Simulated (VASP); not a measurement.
# Ir (P6_3/mmc) in VASP: notebook

Ir is run at these levels: PBE; tasks: relaxation of cell and atoms, single point.

Everything below comes from runs of VASP 6.6.1. Logs are shortened: lines on timing, memory, paths and dates and some standing lists are left out, and cuts for length are marked.

## 1. The cell of the first run

Symmetry: P6_3/mmc, No. 194, hexagonal system. The conventional cell has a = 2.718 Å, b = 2.718 Å, c = 4.439 Å, α = 90.00°, β = 90.00°, γ = 120.00°. Within 3.6 Å of Ir (site symmetry -6m2) lie 12 Ir at 2.72 Å.

This isn't the form of Ir at room conditions, which is fcc.

## 2. Relaxation of cell and atoms, PBE

INCAR

```
  PREC = Accurate
  ENCUT = 500
  EDIFF = 1E-7
  ISMEAR = 0
  SIGMA = 0.1
  LREAL = False
  LASPH = True
  NELM = 120
  ALGO = Normal
  ISIF = 3
  LWAVE = False
  LCHARG = False
  GGA = PE
  IBRION = 2
  NSW = 100
  EDIFFG = -0.05
  GGA_COMPAT = False
  NELMIN = 4
```

KPOINTS

```
Automatic mesh
0
Gamma
  9 9 4
```

POSCAR

```
Ir
1.0
    2.7181147090      0.0000000000      0.0000000000
   -1.3590573545      2.3539563884      0.0000000000
    0.0000000000      0.0000000000      4.4386813198
Ir
2
Direct
    0.3333333333      0.6666666667      0.2500000000
    0.6666666667      0.3333333333      0.7500000000
```

Potentials or basis: VASP PAW PBE potentials, release 64 (Ir).

Started as:

```
$ cat potpaw_PBE.64/Ir/POTCAR > POTCAR
$ mpirun -np 1 vasp_std > vasp.out
```

OUTCAR:

```text
PREC = Accurate
   ENCUT = 500
   EDIFF = 1E-7
   ISMEAR = 0
   LREAL = False
   LASPH = True
   NELM = 120
   ISIF = 3
   GGA = PE
   IBRION = 2
   NSW = 100
   EDIFFG = -0.05
   NELMIN = 4

 ion  position               nearest neighbor table
   1  0.333  0.667  0.250-   2 2.72   2 2.72   2 2.72   2 2.72   2 2.72   2 2.72
   2  0.667  0.333  0.750-   1 2.72   1 2.72   1 2.72   1 2.72   1 2.72   1 2.72

  LATTYP: Found a hexagonal cell.
 ALAT       =     2.7181147090
 C/A-ratio  =     1.6330000000

  Lattice vectors:

 A1 = (   2.7181147090,   0.0000000000,   0.0000000000)
 A2 = (  -1.3590573545,   2.3539563884,   0.0000000000)
 A3 = (   0.0000000000,   0.0000000000,   4.4386813198)

Analysis of symmetry for initial positions (statically):
=====================================================================
 Subroutine PRICEL returns:
 Original cell was already a primitive cell.

 Routine SETGRP: Setting up the symmetry group for a
 hexagonal supercell.

 Subroutine GETGRP returns: Found 24 space group operations
 (whereof 12 operations were pure point group operations)
 out of a pool of 24 trial point group operations.

The static configuration has the point symmetry D_3d.
 The point group associated with its full space group is D_6h.

Analysis of symmetry for dynamics (positions and initial velocities):
=====================================================================
 Subroutine PRICEL returns:
 Original cell was already a primitive cell.

 Routine SETGRP: Setting up the symmetry group for a
 hexagonal supercell.

 Subroutine GETGRP returns: Found 24 space group operations
 (whereof 12 operations were pure point group operations)
 out of a pool of 24 trial point group operations.

The dynamic configuration has the point symmetry D_3d.
 The point group associated with its full space group is D_6h.

 Subroutine INISYM returns: Found 24 space group operations
 (whereof 12 operations are pure point group operations),
 and found     1 'primitive' translations

----------------------------------------------------------------------------------------

                                     Primitive cell

  volume of cell :      28.4001

  direct lattice vectors                    reciprocal lattice vectors
     2.718114709  0.000000000  0.000000000     0.367902060  0.212408353  0.000000000
    -1.359057354  2.353956388  0.000000000     0.000000000  0.424816706  0.000000000
     0.000000000  0.000000000  4.438681320     0.000000000  0.000000000  0.225292137

  length of vectors
     2.718114709  2.718114709  4.438681320     0.424816706  0.424816706  0.225292137

  position of ions in fractional coordinates (direct lattice)
     0.333333333  0.666666667  0.250000000
     0.666666667  0.333333333  0.750000000

  ion indices of the primitive-cell ions
   primitive index   ion index
                 1           1
                 2           2

----------------------------------------------------------------------------------------

 KPOINTS: Automatic mesh

Automatic generation of k-mesh.
 Grid dimensions read from file:
 generate k-points for:    9    9    4

 Generating k-lattice:

  Cartesian coordinates                     Fractional coordinates (reciprocal lattice)
     0.040878007  0.023600928  0.000000000     0.111111111  0.000000000  0.000000000
     0.000000000  0.047201856  0.000000000     0.000000000  0.111111111  0.000000000
     0.000000000  0.000000000  0.056323034     0.000000000  0.000000000  0.250000000

  Length of vectors
     0.047201856  0.047201856  0.056323034

  Shift w.r.t. Gamma in fractional coordinates (k-lattice)
     0.000000000  0.000000000  0.000000000

 Subroutine IBZKPT returns following result:
 ===========================================

 Found     36 irreducible k-points:

 Following reciprocal coordinates:
            Coordinates               Weight
  0.000000  0.000000  0.000000      1.000000
  0.111111  0.000000  0.000000      6.000000
  0.222222  0.000000  0.000000      6.000000
  0.333333 -0.000000  0.000000      6.000000
  0.444444  0.000000  0.000000      6.000000
  0.111111  0.111111  0.000000      6.000000
[... 16 lines left out ...]
  0.333333  0.222222  0.250000     24.000000
  0.333333  0.333333  0.250000      4.000000
 [... further k-points ...]
   k-points           NKPTS =     36   k-points in BZ     NKDIM =     36   number of bands    NBANDS=     13
   number of dos      NEDOS =    301   number of ions     NIONS =      2
   total plane-waves  NPLWV =  12800
   dimension x,y,z NGX =    20 NGY =   20 NGZ =   32
   dimension x,y,z NGXF=    40 NGYF=   40 NGZF=   64
   ions per type =               2
   NGX,Y,Z   is equivalent  to a cutoff of  12.23, 12.23, 11.99 a.u.
   NGXF,Y,Z  is equivalent  to a cutoff of  24.46, 24.46, 23.97 a.u.
 SYSTEM =  unknown system
   PREC   = accura    normal or accurate (medium, high low for compatibility)
   ISTART =      0    job   : 0-new  1-cont  2-samecut
   ICHARG =      2    charge: 1-file 2-atom 10-const
   ISPIN  =      1    spin polarized calculation?
   LNONCOLLINEAR =      F non collinear calculations
   LSORBIT =      F    spin-orbit coupling
   LASPH  =      T    aspherical Exc in radial PAW
   ENCUT  =  500.0 eV  36.75 Ry    6.06 a.u.   4.96  4.96  8.09*2*pi/ulx,y,z
   NELM   =    120;   NELMIN=  4; NELMDL= -5     # of ELM steps
   EDIFF  = 0.1E-06   stopping-criterion for ELM
   LREAL  =      F    real-space projection
   EDIFFG = -.5E-01   stopping-criterion for IOM
   NSW    =    100    number of steps for IOM
   IBRION =      2    ionic relax: 0-MD 1-quasi-New 2-CG
   NFREE  =      1    steps in history (QN), initial steepest desc. (CG)
   ISIF   =      3    stress and relaxation
   ISYM   =      2    0-nonsym 1-usesym 2-fastsym
   POTIM  = 0.5000    time-step for ionic-motion
   TEBEG  =    0.0;   TEEND  =   0.0 temperature during run
   PSTRESS=    0.0 pullay stress
   NELECT =      18.0000    total number of electrons
   NUPDOWN=      -1.0000    fix difference up-down
   EMIN   =  10.00;   EMAX   =-10.00  energy-range for DOS
   EFERMI =   0.00;   METHOD = LEGACY
   ISMEAR =     0;   SIGMA  =   0.10  broadening in eV -4-tet -1-fermi 0-gaus
   EFERMI_NEDOS =   21; number of points for ismear=-14 and -15
   IALGO  =     38    algorithm
   IMIX   =      4    mixing-type and parameters
     AMIX     =   0.40;   BMIX     =  1.00
     AMIX_MAG =   1.60;   BMIX_MAG =  1.00
  volume/ion in A,a.u.               =      14.20        95.83
  Fermi-wavevector in a.u.,A,eV,Ry     =   1.406238  2.657405 26.905608  1.977506
  Thomas-Fermi vector in A             =   2.528619
   LORBIT       =      0    0 simple, 1 ext, 2 COOP (PROOUT), +10 PAW based schemes
   GGA     = PE    functional components
   LHFCALC =     F    Hartree Fock is set to
   AEXX    =    0.0000 exact exchange contribution
   IVDW    =     0    specifies the selected vdW correction
   LEPSILON=     F    determine dielectric tensor
   LRPA    =     F    only Hartree local field effects (RPA)
 conjugate gradient relaxation of ions
 non-spin polarized calculation
 Gauss-broadening in eV      SIGMA  =   0.10
  energy-cutoff  :      500.00
  volume of cell :       28.40
 maximum number of plane-waves:       756
 NGX is ok and might be reduce to    20

--------------------------------------- Ionic step        1  -------------------------------------------

 number of electron      18.0000002 magnetization

 Free energy of the ion-electron system (eV)
  ---------------------------------------------------
  ext. energy  EPLUGINS =         0.00000000
  ---------------------------------------------------
  free energy    TOTEN  =       -17.58043583 eV

  energy without entropy =      -17.57543788  energy(sigma->0) =      -17.57793685

 E-fermi :  10.3647     XC(G=0): -13.9655

 val. band max:       10.2421788160   @ k =   0.3333   0.1111   0.2500
 cond. band min:      10.3851986395   @ k =   0.3333   0.3333   0.0000
 fundamental gap:      0.1430198235
 Fermi energy:        10.3647311140

 k-point     1 :       0.0000    0.0000    0.0000
  band No.  band energies     occupation
      1      -0.7382      2.00000
      2       2.2921      2.00000
      3       6.4578      2.00000
      4       6.6340      2.00000
      5       6.6340      2.00000
      6       7.2748      2.00000
      7       7.2748      2.00000
      8       8.1422      2.00000
      9       8.1422      2.00000
     10       9.5718      2.00000
     11      10.7356      0.00000
     12      10.7356      0.00000
     13      17.4203      0.00000
[... 353 lines left out ...]
 k-point    24 :       0.3333    0.3333    0.2500
  band No.  band energies     occupation
      1       4.0925      2.00000
      2       4.3933      2.00000
      3       4.3933      2.00000
      4       5.3667      2.00000
      5       6.2615      2.00000
      6       6.2615      2.00000
      7       7.8965      2.00000
      8       9.4481      2.00000
      9      10.6278      0.00020
     10      10.6278      0.00020
     11      15.7554      0.00000
     12      15.7554      0.00000
     13      18.0351      0.00000

 [... further k-points ...]

------------------------ aborting loop because EDIFF is reached ----------------------------------------

  FORCE on cell =-STRESS in cart. coord.  units (eV):
  Direction    XX          YY          ZZ          XY          YZ          ZX
  --------------------------------------------------------------------------------------
  -------------------------------------------------------------------------------------
  Total        1.8366219      1.8366219      1.2682789      0.0000000      0.0000000      0.0000000
  in kB      103.6120296    103.6120296     71.5492648      0.0000000      0.0000000      0.0000000
  external PRESSURE =      92.9244413 kB  Pullay stress =       0.0000000 kB
[... 201 lines left out ...]
  energy  without entropy=      -17.5949952675  energy(sigma->0) =      -17.59840644

--------------------------------------- Ionic step        7  -------------------------------------------

 number of electron      18.0000001 magnetization

 Free energy of the ion-electron system (eV)
  ---------------------------------------------------
  ext. energy  EPLUGINS =         0.00000000
  ---------------------------------------------------
  free energy    TOTEN  =       -17.60200896 eV

  energy without entropy =      -17.59558393  energy(sigma->0) =      -17.59879645

 E-fermi :   9.9466     XC(G=0): -13.8195

 val. band max:        9.8456429286   @ k =   0.3333   0.1111   0.2500
 cond. band min:       9.9898843473   @ k =   0.3333   0.3333   0.0000
 fundamental gap:      0.1442414187
 Fermi energy:         9.9465976605

 k-point     1 :       0.0000    0.0000    0.0000
  band No.  band energies     occupation
      1      -0.8960      2.00000
      2       2.1436      2.00000
      3       6.2469      2.00000
      4       6.3494      2.00000
      5       6.3494      2.00000
      6       6.9791      2.00000
      7       6.9791      2.00000
      8       7.7465      2.00000
      9       7.7465      2.00000
     10       9.2842      2.00000
     11      10.2948      0.00000
     12      10.2948      0.00000
     13      16.8594      0.00000
[... 353 lines left out ...]
 k-point    24 :       0.3333    0.3333    0.2500
  band No.  band energies     occupation
      1       3.8909      2.00000
      2       4.1579      2.00000
      3       4.1579      2.00000
      4       5.1180      2.00000
      5       5.9895      2.00000
      6       5.9895      2.00000
      7       7.5944      2.00000
      8       9.0989      2.00000
      9      10.2009      0.00032
     10      10.2009      0.00032
     11      15.1580      0.00000
     12      15.1580      0.00000
     13      17.4035      0.00000

 [... further k-points ...]

------------------------ aborting loop because EDIFF is reached ----------------------------------------

  FORCE on cell =-STRESS in cart. coord.  units (eV):
  Direction    XX          YY          ZZ          XY          YZ          ZX
  --------------------------------------------------------------------------------------
  -------------------------------------------------------------------------------------
  Total        0.0333612      0.0333612      0.0291395     -0.0000000      0.0000000      0.0000000
  in kB        1.8363015      1.8363015      1.6039245     -0.0000000      0.0000000      0.0000000
  external PRESSURE =       1.7588425 kB  Pullay stress =       0.0000000 kB
[... 17 lines left out ...]
  FREE ENERGIE OF THE ION-ELECTRON SYSTEM (eV)
  ---------------------------------------------------
  free  energy   TOTEN  =       -17.6020089592 eV

  energy  without entropy=      -17.5955839340  energy(sigma->0) =      -17.59879645

 reached required accuracy - stopping structural energy minimisation
```

Wall time 67 s (1 thread of Intel Xeon (Emerald Rapids), shared host); peak memory 0.15 GiB.

Results:

```yaml
Free_energy: -17.6020 eV
Relaxed_volume: 14.55 Å³/atom
Relaxed_cell: a = 2.747 Å, b = 2.747 Å, c = 4.455 Å, α = 90.00°, β = 90.00°, γ = 120.00°
Space_group_after_relaxing_to_0.1_Å: P6_3/mmc (No. 194)
Energy_gained_by_relaxing: 10.8 meV/atom
Ionic_steps: 7
Pressure_after_relaxing: 0.2 GPa
Band_gap_on_the_k_mesh: zero (bands 9 and 10 overlap by 2.94 eV)
```

Step by step:
| step | energy change (eV) | largest force (eV/Å) | pressure (GPa) | volume (Å³) |
| --- | --- | --- | --- | --- |
| 1 | 0.0000 | 0.0000 | 9.29 | 28.40 |
| 2 | 0.2201 | 0.0000 | -25.07 | 31.92 |
| 3 | -0.0211 | 0.0000 | -0.50 | 29.16 |
| 4 | -0.0211 | 0.0000 | -0.16 | 29.13 |
| 5 | -0.0211 | 0.0000 | 0.02 | 29.12 |
| 6 | -0.0214 | 0.0000 | 0.28 | 29.10 |
| 7 | -0.0216 | 0.0000 | 0.18 | 29.11 |

Final structure:
```
CELL_PARAMETERS angstrom
2.74678 0.00000 0.00000
-1.37339 2.37878 0.00000
0.00000 0.00000 4.45481
ATOMIC_POSITIONS crystal
Ir 0.33333 0.66667 0.25000
Ir 0.66667 0.33333 0.75000
```

Caveat: spin-orbit coupling is left out, which moves the levels of the heavy elements.

## 3. Single point, PBE

This run uses another cell than the first one, of 14.54 Å³/atom.

INCAR

```
SYSTEM = Ir
  PREC = Accurate
  ENCUT = 500
  EDIFF = 1E-6
  ISMEAR = 0
  SIGMA = 0.1
  LREAL = .FALSE.
  LASPH = .TRUE.
  NELM = 120
  ALGO = Normal
  ISIF = 2
  LWAVE = .FALSE.
  LCHARG = .TRUE.
  GGA = PE
  LELF = .TRUE.
  LVHAR = .TRUE.
  NBANDS = 16
  GGA_COMPAT = .FALSE.
```

KPOINTS

```
Automatic mesh
0
G
  9 9 4
  0 0 0
```

POSCAR

```
Ir
1.0
    2.7458469959      0.0000000000      0.0000000000
   -1.3729234980      2.3779732534      0.0000000000
    0.0000000000      0.0000000000      4.4531378603
Ir
2
Direct
    0.3333333333      0.6666666667      0.2500000000
    0.6666666667      0.3333333333      0.7500000000
```

Potentials or basis: VASP PAW PBE potentials, release 64 (Ir).

Started as:

```
$ cat potpaw_PBE.64/Ir/POTCAR > POTCAR
$ mpirun -np 1 vasp_std > vasp.out
```

It took 13 s on 1 thread of Intel Xeon 8481C, shared host; peak memory 0.14 GiB.

The run converged. Its results:

| Property | Result |
| --- | --- |
| Free energy | -17.6025 eV |
| Pressure | 0.5 GPa |
| Band gap on the k mesh | zero (bands 9 and 10 overlap by 2.94 eV) |

Levels at points of the mesh, in eV from the Fermi level:
| k point | band 7 | band 8 | band 9 | band 10 | band 11 | band 12 |
| --- | --- | --- | --- | --- | --- | --- |
| (0.00, 0.00, 0.00) | -2.97 | -2.20 | -2.20 | -0.66 | 0.35 | 0.35 |
| (0.00, 0.00, 0.50) | -3.72 | -3.72 | -0.37 | -0.37 | -0.37 | -0.37 |

Caveat: spin-orbit coupling is left out, which moves the levels of the heavy elements.

[end of part 1 of 2]

The gap in the log of VASP goes by the Fermi energy; the results here count the filled bands.